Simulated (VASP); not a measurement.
# Mg4H in VASP: further runs

The runs below take Mg4H through single point, with PBEsol.

Program: VASP 6.6.1. These are calculated values, not measurements. Logs are shortened: lines on timing, memory, paths and dates and some standing lists are left out, and cuts for length are marked.

## 1. The cell of the first run

The cell holds a slab with vacuum, 5 atoms: a = 3.188 Å, b = 5.108 Å, c = 19.136 Å, α = 90.00°, β = 90.00°, γ = 90.00°.

## 2. Single point, PBEsol

File INCAR:

```
ALGO     = Normal         # electronic algorithm
DIPOL    = 0.5 0.5 0.336
EDIFF    = 1E-7           # SCF threshold, eV
ENCUT    = 520            # plane-wave cutoff, eV
GGA      = PS             # functional
IDIPOL   = 3            
ISIF     = 2              # what is computed and relaxed
ISMEAR   = 0              # smearing method
LASPH    = True           # aspherical terms in the spheres
LCHARG   = True           # write CHGCAR
LDIPOL   = True         
LELF     = True           # ELF
LREAL    = False          # projectors in reciprocal space
LVACPOTAV= True         
LVHAR    = True         
LWAVE    = False          # write WAVECAR
NBANDS   = 12             # bands
NELM     = 60             # most SCF steps
PREC     = Accurate       # precision mode
SIGMA    = 0.1            # smearing width, eV
```

File KPOINTS:

```
k-points
0
Gamma
  8 5 1
```

File POSCAR:

```
Mg4H
1.0
    3.1881999939      0.0000000000      0.0000000000
    0.0000000000      5.1084658709      0.0000000000
    0.0000000000      0.0000000000     19.1358427726
Mg H
4 1
Direct
    0.0000000000      0.7500000000      0.2090318178
    0.5000000000      0.2500000000      0.2571276385
    0.5000000000      0.7500000000      0.3576109084
    0.0000000000      0.2500000000      0.3990335238
    0.3750000000      0.3750000000      0.4561859872
```

Potentials or basis: VASP PAW PBE potentials, release 64 (Mg, H).

Command:

```
> cat potpaw_PBE.64/Mg/POTCAR potpaw_PBE.64/H/POTCAR > POTCAR
> mpirun -np 1 vasp_std > vasp.out
```

OUTCAR:

```text
EDIFF = 1E-7
   ENCUT = 520
   GGA = PS
   ISIF = 2
   ISMEAR = 0
   LASPH = True
   LREAL = False
   NELM = 60
   PREC = Accurate

 ion  position               nearest neighbor table
   1  0.000  0.750  0.209-   2 3.15   2 3.15   2 3.15   2 3.15   3 3.26   3 3.26
   2  0.500  0.250  0.257-   1 3.15   1 3.15   1 3.15   1 3.15   4 3.15   4 3.15   3 3.20   3 3.20

   3  0.500  0.750  0.358-   4 3.11   4 3.11   4 3.11   4 3.11   2 3.20   2 3.20   1 3.26   1 3.26

   4  0.000  0.250  0.399-   5 1.74   3 3.11   3 3.11   3 3.11   3 3.11   2 3.15   2 3.15
   5  0.375  0.375  0.456-   4 1.74

  LATTYP: Found a simple orthorhombic cell.
 ALAT       =     3.1881999939
 B/A-ratio  =     1.6023040840
 C/A-ratio  =     6.0020835610

  Lattice vectors:

 A1 = (   3.1881999939,   0.0000000000,   0.0000000000)
 A2 = (   0.0000000000,   5.1084658709,   0.0000000000)
 A3 = (   0.0000000000,   0.0000000000,  19.1358427726)

Analysis of symmetry for initial positions (statically):
=====================================================================
 Subroutine PRICEL returns:
 Original cell was already a primitive cell.

 Routine SETGRP: Setting up the symmetry group for a
 simple orthorhombic supercell.

 Subroutine GETGRP returns: Found  1 space group operations
 (whereof  1 operations were pure point group operations)
 out of a pool of  8 trial point group operations.

The static configuration has the point symmetry C_1 .

Analysis of symmetry for dynamics (positions and initial velocities):
=====================================================================
 Subroutine PRICEL returns:
 Original cell was already a primitive cell.

 Routine SETGRP: Setting up the symmetry group for a
 simple orthorhombic supercell.

 Subroutine GETGRP returns: Found  1 space group operations
 (whereof  1 operations were pure point group operations)
 out of a pool of  8 trial point group operations.

The dynamic configuration has the point symmetry C_1 .

 Subroutine INISYM returns: Found  1 space group operations
 (whereof  1 operations are pure point group operations),
 and found     1 'primitive' translations

----------------------------------------------------------------------------------------

                                     Primitive cell

  volume of cell :     311.6619

  direct lattice vectors                    reciprocal lattice vectors
     3.188199994  0.000000000  0.000000000     0.313656609  0.000000000  0.000000000
     0.000000000  5.108465871  0.000000000     0.000000000  0.195753486  0.000000000
     0.000000000  0.000000000 19.135842773     0.000000000  0.000000000  0.052257954

  length of vectors
[... 104 lines left out ...]
     AMIX_MAG =   1.60;   BMIX_MAG =  1.00
  volume/ion in A,a.u.               =      62.33       420.64
  Fermi-wavevector in a.u.,A,eV,Ry     =   0.502259  0.949132  3.432262  0.252264
  Thomas-Fermi vector in A             =   1.511186
   LORBIT       =      0    0 simple, 1 ext, 2 COOP (PROOUT), +10 PAW based schemes
   GGA     = PS    functional components
   LHFCALC =     F    Hartree Fock is set to
   AEXX    =    0.0000 exact exchange contribution
   IVDW    =     0    specifies the selected vdW correction
   LEPSILON=     F    determine dielectric tensor
   LRPA    =     F    only Hartree local field effects (RPA)
 non-spin polarized calculation
 Gauss-broadening in eV      SIGMA  =   0.10
  energy-cutoff  :      520.00
  volume of cell :      311.66
 maximum number of plane-waves:      8432
 NGX is ok and might be reduce to    24

 number of electron       9.0000000 magnetization

 dipolmoment           0.000000      0.000000      0.086743 electrons x Angstroem

 Free energy of the ion-electron system (eV)
  ---------------------------------------------------
  ext. energy  EPLUGINS =         0.00000000
  ---------------------------------------------------
  free energy    TOTEN  =        -8.50452804 eV

  energy without entropy =       -8.49079799  energy(sigma->0) =       -8.49766302

 E-fermi :  -1.9955     XC(G=0):  -3.4470

 val. band max:       -2.0536293049   @ k =   0.3750   0.2000   0.0000
 cond. band min:      -1.9792795323   @ k =   0.2500   0.0000   0.0000
 fundamental gap:      0.0743497726
 Fermi energy:        -1.9954582463

 k-point     1 :       0.0000    0.0000    0.0000
  band No.  band energies     occupation
      1      -8.3390      2.00000
      2      -6.7380      2.00000
      3      -4.3746      2.00000
      4      -2.8258      2.00000
      5      -2.1673      1.98489
      6      -1.5234      0.00000
      7      -0.7165      0.00000
      8      -0.0043      0.00000
      9       1.2891      0.00000
     10       1.8083      0.00000
     11       2.3135      0.00000
     12       2.5788      0.00000
[... 286 lines left out ...]
 k-point    21 :       0.5000    0.4000    0.0000
  band No.  band energies     occupation
      1      -5.2561      2.00000
      2      -3.5583      2.00000
      3      -3.3421      2.00000
      4      -2.4909      2.00000
      5      -2.2217      1.99862
      6      -1.2609      0.00000
      7      -0.9234      0.00000
      8      -0.2338      0.00000
      9       0.3639      0.00000
     10       1.3429      0.00000
     11       1.7857      0.00000
     12       2.2694      0.00000

------------------------ aborting loop because EDIFF is reached ----------------------------------------

  FORCE on cell =-STRESS in cart. coord.  units (eV):
  Direction    XX          YY          ZZ          XY          YZ          ZX
  --------------------------------------------------------------------------------------
  -------------------------------------------------------------------------------------
  Total       -1.1165196     -0.4961230     -0.2383976      0.2112542      0.5627763      0.7115422
  in kB       -5.7397539     -2.5504471     -1.2255435      1.0860061      2.8930953      3.6578642
  external PRESSURE =      -3.1719148 kB  Pullay stress =       0.0000000 kB

 VOLUME and BASIS-vectors are now :
 -----------------------------------------------------------------------------
  energy-cutoff  :      520.00
  volume of cell :      311.66
      direct lattice vectors                 reciprocal lattice vectors
     3.188199994  0.000000000  0.000000000     0.313656609  0.000000000  0.000000000
     0.000000000  5.108465871  0.000000000     0.000000000  0.195753486  0.000000000
     0.000000000  0.000000000 19.135842773     0.000000000  0.000000000  0.052257954

 POSITION                                       TOTAL-FORCE (eV/Angst)
 -----------------------------------------------------------------------------------
      0.00000      3.83135      4.00000         0.020774     -0.108893      0.223902
      1.59410      1.27712      4.92035         0.054415      0.103731     -0.201039
      1.59410      3.83135      6.84319        -0.067924     -0.140049     -0.013365
      0.00000      1.27712      7.63584        -0.812988     -0.163566     -0.036382
      1.19557      1.91567      8.72950         0.805723      0.308776      0.026885
 -----------------------------------------------------------------------------------
    total drift:                                0.000053     -0.000126      0.000055

  FREE ENERGIE OF THE ION-ELECTRON SYSTEM (eV)
  ---------------------------------------------------
  free  energy   TOTEN  =        -8.5045280449 eV

  energy  without entropy=       -8.4907979914  energy(sigma->0) =       -8.49766302

 vacuum level on the upper side and lower side of the slab         2.482         1.518
```

OSZICAR:

```text
N       E                     dE             d eps       ncg     rms          rms(c)
DAV:   1     0.147778453797E+02    0.14778E+02   -0.21567E+03   504   0.434E+02
DAV:   2    -0.764199577975E+01   -0.22420E+02   -0.21404E+02   728   0.657E+01
DAV:   3    -0.920497941277E+01   -0.15630E+01   -0.15242E+01   644   0.179E+01
[... 15 lines left out ...]
DAV:  19    -0.850452271238E+01   -0.88884E-05   -0.34858E-07   604   0.194E-03    0.405E-04
DAV:  20    -0.850452688111E+01   -0.41687E-05   -0.25270E-07   592   0.141E-03    0.168E-04
DAV:  21    -0.850452785100E+01   -0.96989E-06   -0.10608E-07   588   0.101E-03    0.163E-04
DAV:  22    -0.850452803067E+01   -0.17967E-06   -0.15633E-08   632   0.442E-04    0.736E-05
DAV:  23    -0.850452804491E+01   -0.14241E-07   -0.40938E-09   508   0.229E-04
   1 F= -.85045280E+01 E0= -.84976630E+01  d E =-.137301E-01
```

stdout:

```text
POSCAR found type information on POSCAR MgH
 POSCAR found :  2 types and       5 ions
 scaLAPACK will be used
 -----------------------------------------------------------------------------
|                                                                             |
[... 23 lines left out ...]
|     field-free region was found. Please increase the size of  your cell     |
|     in the dimension of the dipole correction to obtain accurate            |
|     workfunction values.                                                    |
|                                                                             |
 -----------------------------------------------------------------------------
```

It took 2 min on 1 thread of Intel Xeon 8481C, shared host; peak memory 0.39 GiB.

Results:

```
Free energy            : -8.5045 eV
Largest force          : 0.863 eV/Å
Band gap on the k mesh : zero (an odd number of electrons rules out a gap without spin polarisation)
```

Forces on the atoms (eV/Å):
```
Mg   0.021 -0.109  0.224
Mg   0.054  0.104 -0.201
Mg  -0.068 -0.140 -0.013
Mg  -0.813 -0.164 -0.036
H    0.806  0.309  0.027
```

Levels at points of the mesh, in eV from the Fermi level:
| k point | band 2 | band 3 | band 4 | band 5 | band 6 | band 7 | band 8 | band 9 |
| --- | --- | --- | --- | --- | --- | --- | --- | --- |
| (0.00, 0.00, 0.00) | -4.74 | -2.38 | -0.83 | -0.17 | 0.47 | 1.28 | 1.99 | 3.28 |
| (0.50, 0.00, 0.00) | -2.43 | -1.89 | -0.25 | 0.63 | 2.42 | 2.47 | 2.73 | 3.18 |

Caveat: the PAW data sets were made with another functional, which shifts forces and pressure a little.

## 3. Single point, PBEsol

File INCAR:

```
SYSTEM = Mg4H
PREC = Accurate
ENCUT = 520
EDIFF = 1E-6
ISMEAR = 0
SIGMA = 0.1
LREAL = .FALSE.
LASPH = .TRUE.
NELM = 100
ALGO = Normal
ISIF = 2
LWAVE = .FALSE.
LCHARG = .TRUE.
LDIPOL = .TRUE.
IDIPOL = 3
DIPOL = 0.5 0.5 0.331
GGA = PS
LELF = .TRUE.
LVHAR = .TRUE.
LVACPOTAV = .TRUE.
NBANDS = 12
```

File KPOINTS:

```
Automatic mesh
0
G
  8 5 1
  0 0 0
```

POSCAR: that of step 2 with these lines changed.

```diff
@@ -12,2 +12,2 @@
     0.0000000000      0.2500000000      0.3990335238
-    0.3750000000      0.3750000000      0.4561859872
+    0.3750000000      0.5000000000      0.4345414574
```

Potentials or basis: VASP PAW PBE potentials, release 64 (Mg, H).

Command:

```
> cat potpaw_PBE.64/Mg/POTCAR potpaw_PBE.64/H/POTCAR > POTCAR
> mpirun -np 1 vasp_std > vasp.out
```

It took 2 min on 1 thread of Intel Xeon 8481C, shared host; peak memory 0.37 GiB.

Results (log left out):

| Property | Result |
| --- | --- |
| Free energy | -8.7160 eV |
| Largest force | 0.243 eV/Å |
| Band gap on the k mesh | zero (an odd number of electrons rules out a gap without spin polarisation) |

Forces on the atoms (eV/Å):
```
Mg   0.011 -0.120  0.188
Mg   0.065  0.097 -0.179
Mg  -0.096 -0.019  0.032
Mg  -0.223  0.053 -0.046
H    0.242 -0.012  0.005
```

Levels at points of the mesh, in eV from the Fermi level:
| k point | band 1 | band 2 | band 3 | band 4 | band 5 | band 6 | band 7 | band 8 | band 9 |
| --- | --- | --- | --- | --- | --- | --- | --- | --- | --- |
| (0.00, 0.00, 0.00) | -6.70 | -4.98 | -2.33 | -0.96 | -0.18 | 0.35 | 1.36 | 1.99 | 3.12 |
| (0.50, 0.00, 0.00) | -4.26 | -2.51 | -1.89 | -0.38 | 0.71 | 2.34 | 2.36 | 2.63 | 3.18 |

Caveat: the PAW data sets were made with another functional, which shifts forces and pressure a little.

## 4. Single point, PBEsol

File INCAR:

```
SYSTEM = Mg4H
ALGO = Normal
DIPOL = 0.5 0.5 0.339
EDIFF = 1E-6
ENCUT = 520
GGA = PS
IDIPOL = 3
ISIF = 2
ISMEAR = 0
LASPH = .TRUE.
LCHARG = .TRUE.
LDIPOL = .TRUE.
LELF = .TRUE.
LREAL = .FALSE.
LVACPOTAV = .TRUE.
LVHAR = .TRUE.
LWAVE = .FALSE.
NBANDS = 12
NELM = 60
PREC = Accurate
SIGMA = 0.1
```

File KPOINTS:

```
k-points
0
G
  8 5 1
  0 0 0
```

POSCAR: that of step 3 with these lines changed.

```diff
@@ -12,2 +12,2 @@
     0.0000000000      0.2500000000      0.3990335238
-    0.3750000000      0.5000000000      0.4345414574
+    0.2500000000      0.3750000000      0.4719047487
```

Command:

```
> cat potpaw_PBE.64/Mg/POTCAR potpaw_PBE.64/H/POTCAR > POTCAR
> mpirun -np 1 vasp_std > vasp.out
```

Run time: 67 s. Hardware: 1 thread of Intel Xeon 8481C, shared host; peak memory 0.39 GiB.

The run converged. Its results:

```yaml
Free_energy: -8.2360 eV
Largest_force: 0.606 eV/Å
Band_gap_on_the_k_mesh: zero (an odd number of electrons rules out a gap without spin polarisation)
```

Forces in eV/Å, atoms in the order of the input:
```
Mg   0.023 -0.077  0.244
Mg   0.056  0.085 -0.103
Mg  -0.073 -0.104 -0.056
Mg  -0.540 -0.192 -0.088
H    0.533  0.289  0.003
```

Levels at points of the mesh, in eV from the Fermi level:
| k point | band 3 | band 4 | band 5 | band 6 | band 7 | band 8 |
| --- | --- | --- | --- | --- | --- | --- |
| (0.00, 0.00, 0.00) | -2.25 | -0.78 | -0.12 | 0.38 | 1.33 | 2.10 |
| (0.50, 0.00, 0.00) | -1.67 | -0.30 | 0.58 | 2.47 | 2.58 | 2.76 |

Caveat: the PAW data sets were made with another functional, which shifts forces and pressure a little.

## 5. The runs side by side

| cell | gap on the mesh (eV) | largest force (eV/Å) |
| --- | --- | --- |
| as given, atomic positions A | none | 0.86 |
| as given, atomic positions B | none | 0.24 |
| as given, atomic positions C | none | 0.61 |

Alike in all rows: task single point; level PBEsol; potentials or basis VASP PAW PBE potentials, release 64 (Mg, H); no spin polarisation; k mesh 8 × 5 × 1; cutoff (eV) 520; smearing gaussian 0.1 eV.

Caveats: the PAW data sets were made with another functional, which shifts forces and pressure a little.

Total energies depend on the potentials used, so only differences within one code and one set of settings carry meaning.

The gap in the log of VASP goes by the Fermi energy; the results here count the filled bands.